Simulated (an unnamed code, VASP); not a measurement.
## One calculation of EuO, two programs

INCAR

```
SYSTEM = EuO
PREC     = Accurate       ! precision mode
ENCUT    = 600            ! plane-wave cutoff, eV
EDIFF    = 1E-6           ! SCF threshold, eV
ISMEAR   = 0              ! smearing method
SIGMA    = 0.05           ! smearing width, eV
LREAL    = .FALSE.        ! projectors in reciprocal space
LASPH    = .TRUE.         ! aspherical terms in the spheres
NELM     = 200            ! most SCF steps
ALGO     = Normal         ! electronic algorithm
ISIF     = 2              ! what is computed and relaxed
LWAVE    = .FALSE.        ! write WAVECAR
LCHARG   = .FALSE.        ! write CHGCAR
ISPIN    = 2              ! spin polarisation
MAGMOM   = 7.26 0         ! initial moments
LORBIT   = 11             ! projections on sites
LMAXMIX  = 6              ! l up to which the mixer works
GGA      = PE             ! functional
NBANDS   = 22             ! bands
GGA_COMPAT= .FALSE.
```

KPOINTS

```
regular mesh
0
G
  12 12 12
  0 0 0
```

The input POSCAR:

```
EuO
1.0
    0.0000000000      2.5302957962      2.5302957962
    2.5302957962      0.0000000000      2.5302957962
    2.5302957962      2.5302957962      0.0000000000
Eu O
1 1
Direct
    0.0000000000      0.0000000000      0.0000000000
    0.5000000000      0.5000000000      0.5000000000
```

Input for the unnamed code:

```yaml
crystal:
  lattice:
    - [0.0, 2.5302957962, 2.5302957962]
    - [2.5302957962, 0.0, 2.5302957962]
    - [2.5302957962, 2.5302957962, 0.0]
  atoms:
    - { symbol: Eu, position: [0.0, 0.0, 0.0], spin: 7.26 }
    - { symbol: O, position: [0.5, 0.5, 0.5] }
basis:
  ecutwfc: 420
  ecutrho_ratio: 4
kpoints:
  mp_grid: { grid: [12, 12, 12] }
hamiltonian:
  xc: pbe
scf:
  occupations: { method: gaussian, width: 0.05 }
output:
  forces: true
  stress: true
  eigenvalues: true
  populations: true
magnetization:
  spin_polarized: true
```

Alike in both runs: task single point; functional PBE; k mesh 12 × 12 × 12; occupations gaussian, width 0.05 eV; collinear spin.

|  | VASP | unnamed code |
| --- | --- | --- |
| version | VASP 6.6.1 | unnamed code |
| potentials or method | VASP PAW PBE potentials, release 64 (Eu, O) | scalar-relativistic, plane waves, PAW |
| plane-wave cutoff (eV) | 600 | 420 |
| valence electrons in the cell | 23 | 23 |

The unnamed code gave:

* gap on the k mesh at the Fermi level (eV): none
* pressure (GPa): 0.1
* net moment per atom (μB): 3.48
* size of the moment on the site where the two differ most (μB): 0.08

**Question.** What did VASP give for the same quantities?

**Answer.** gap on the k mesh at the Fermi level (eV): none; pressure (GPa): -0.2; net moment per atom (μB): 3.48; size of the moment on the site where the two differ most (μB): 0.10.

Site moments also hang on the region over which each program counts them. A gap of «none» marks a metal or a gap that the smearing closes. The functional is the same, so the differences come from potentials, cutoffs and numerics. The unnamed code's warnings: given moment on shells.

Neither program's run includes spin-orbit coupling.

Cost of the runs:

- unnamed code: 44 s of wall time on 2 threads of an Intel Xeon at 2.5 GHz (Skylake/Cascade Lake), started by `dft run input.yaml --threads 2 --pin off --max-ram 5120MiB --backend cpu --events-out ev --progress --plain --runs-dir out`.

Each run was timed once on a shared host, so it is rough. A time includes anything else that the run computed. The unnamed code was a development build. These times show the scale of the cost.
